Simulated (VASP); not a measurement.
Wanted: the native input for a VASP 6.6.1 run.

```
Task                   : relaxation of cell and atoms
Functional             : PBE
Potentials or basis    : VASP PAW PBE potentials, release 64 (Ca_sv, Pb_d, F)
Cutoff                 : 600 eV
k mesh                 : 6 × 6 × 6
Occupations            : gaussian, width 0.02 eV
Spin                   : no spin polarisation
Dipole correction      : no
Further INCAR settings : ALGO = Normal; EDIFF = 1e-07; IBRION = 2; EDIFFG = -0.01; NSW = 100; ISIF = 3
```

The structure of Ca2PbF6 lies in POSCAR:

```
Ca2PbF6
1.0
    0.0000000000      4.2096899754      4.2096899754
    4.2096899754      0.0000000000      4.2096899754
    4.2096899754      4.2096899754      0.0000000000
Ca Pb F
2 1 6
Direct
    0.2500000000      0.2500000000      0.2500000000
    0.7500000000      0.7500000000      0.7500000000
    0.0000000000      0.0000000000      0.0000000000
    0.7288009353      0.2711990647      0.2711990647
    0.2711990647      0.7288009353      0.7288009353
    0.2711990647      0.7288009353      0.2711990647
    0.7288009353      0.2711990647      0.7288009353
    0.2711990647      0.2711990647      0.7288009353
    0.7288009353      0.7288009353      0.2711990647
```

This cell differs from its parent crystal: atoms taken out.

The input as run:

INCAR

```
ALGO     = Normal         # electronic algorithm
EDIFF    = 1E-7           # SCF threshold, eV
EDIFFG   = -0.01          # ionic threshold
ENCUT    = 600            # plane-wave cutoff, eV
GGA      = PE             # functional
IBRION   = 2              # ionic algorithm
ISIF     = 3              # what is computed and relaxed
ISMEAR   = 0              # smearing method
LASPH    = T              # aspherical terms in the spheres
LCHARG   = F              # write CHGCAR
LREAL    = F              # projectors in reciprocal space
LWAVE    = F              # write WAVECAR
NELM     = 100            # most SCF steps
NSW      = 100            # ionic steps
PREC     = Accurate       # precision mode
SIGMA    = 0.02           # smearing width, eV
```

KPOINTS

```
k-points
0
Gamma
  6 6 6
```

Potentials or basis: VASP PAW PBE potentials, release 64 (Ca_sv, Pb_d, F).

The run is started by

```console
$ cat potpaw_PBE.64/Ca_sv/POTCAR potpaw_PBE.64/Pb_d/POTCAR potpaw_PBE.64/F/POTCAR > POTCAR
$ mpirun -np 1 vasp_std > vasp.out
```

Results of the run:

```yaml
Relaxed_volume: 16.30 Å³/atom
Relaxed_cell: a = 5.920 Å, b = 5.920 Å, c = 5.920 Å, α = 60.00°, β = 60.00°, γ = 60.00°
Space_group_after_relaxing_to_0.1_Å: Fm-3m (No. 225)
Energy_gained_by_relaxing: 0.6 meV/atom
Ionic_steps: 4
Pressure_after_relaxing: 0.0 GPa
Largest_force_after_relaxing: 0.003 eV/Å
Band_gap_on_the_k_mesh: 2.26 eV (least direct gap 2.59 eV)
```

Caveat: the cell differs from its parent crystal (atoms taken out); spin-orbit coupling is left out, which moves the levels of the heavy elements.

It took 4.6 min on 1 thread of Intel(R) Xeon(R) 6975P-C (Granite Rapids) (shared host), peak memory 0.41 GiB.
